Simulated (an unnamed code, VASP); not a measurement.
**ZrBr in VASP and in the unnamed code**

The input INCAR:

```
PREC     = Accurate       # precision mode
ENCUT    = 520            # plane-wave cutoff, eV
EDIFF    = 1E-7           # SCF threshold, eV
ISMEAR   = -1             # smearing method
SIGMA    = 0.02           # smearing width, eV
LREAL    = False          # projectors in reciprocal space
LASPH    = True           # aspherical terms in the spheres
NELM     = 80             # most SCF steps
ALGO     = Normal         # electronic algorithm
ISIF     = 2              # what is computed and relaxed
LWAVE    = False          # write WAVECAR
LCHARG   = False          # write CHGCAR
GGA      = CA             # functional
NBANDS   = 27             # bands
```

File KPOINTS:

```
Automatic mesh
0
Gamma
  10 10 10
```

POSCAR

```
ZrBr
1.0
    1.7456933122      1.0078765037      9.3257054519
   -1.7456933122      1.0078765037      9.3257054519
    0.0000000000     -2.0157530075      9.3257054519
Zr Br
2 2
Direct
    0.2092000000      0.2092000000      0.2092000000
    0.7908000000      0.7908000000      0.7908000000
    0.3917000000      0.3917000000      0.3917000000
    0.6083000000      0.6083000000      0.6083000000
```

Input for the unnamed code:

```yaml
crystal:
  lattice:
    - [1.7456933122, 1.0078765037, 9.3257054519]
    - [-1.7456933122, 1.0078765037, 9.3257054519]
    - [0.0, -2.0157530075, 9.3257054519]
  atoms:
    - { symbol: Zr, position: [0.2092, 0.2092, 0.2092] }
    - { symbol: Zr, position: [0.7908, 0.7908, 0.7908] }
    - { symbol: Br, position: [0.3917, 0.3917, 0.3917] }
    - { symbol: Br, position: [0.6083, 0.6083, 0.6083] }
kpoints:
  mp_grid: { grid: [10, 10, 10] }
  band_path:
    path:
      - [0.0, 0.0, 0.0]
      - [0.5, 0.5, 0.5]
      - [0.8255465159, 0.1744534841, 0.5]
      - [0.5, -0.1744534841, 0.1744534841]
      - [0.5, 0.0, 0.0]
      - [0.0, 0.0, 0.0]
      - [0.3372267421, -0.3372267421, 0.0]
      - [0.6627732579, 0.0, 0.3372267421]
      - [0.5, 0.0, 0.5]
    npoints: 5
scf:
  occupations: { method: fermi_dirac, width: 0.02 }
hamiltonian:
  xc: lda
  pseudopotentials: { kind: all_electron, lapw: { basis_error: 0.0005 } }
output:
  forces: true
  stress: true
  eigenvalues: true
```

Change from the starting cell: volume scaled by 0.99.

Alike in both runs: task single point; functional LDA; k mesh 10 × 10 × 10; occupations fermi-dirac, width 0.02 eV; no spin polarisation.

|  | VASP | unnamed code |
| --- | --- | --- |
| version | VASP 6.6.1 | unnamed code |
| potentials or method | VASP PAW LDA potentials, release 64 (Zr_sv, Br), cutoff 520 eV | all-electron LAPW, scalar-relativistic |

|  | VASP | unnamed code | unnamed code less VASP |
| --- | --- | --- | --- |
| pressure (GPa) | -2.3 | -2.5 | -0.12 |
| rms of the force components (eV/Å) | 0.190 | 0.189 | -0.0013 |

LDA's correlation is that of Perdew and Zunger in VASP and of Perdew and Wang (1992) in the unnamed code. Atom by atom the forces differ by 0.008 eV/Å (rms over components). The unnamed code ran all-electron here, and VASP with PAW potentials.

Time and hardware:

- unnamed code: 230 s of wall time on 1 thread of an Arm Neoverse V1, started by `dft run input.yaml --threads 1 --pin off --max-ram 4096MiB --backend cpu --events-out ev --progress --plain --runs-dir out`.

Each run was timed once on a shared host, so it is rough. A time includes anything else that the run computed. The unnamed code was a development build. These times show the scale of the cost.
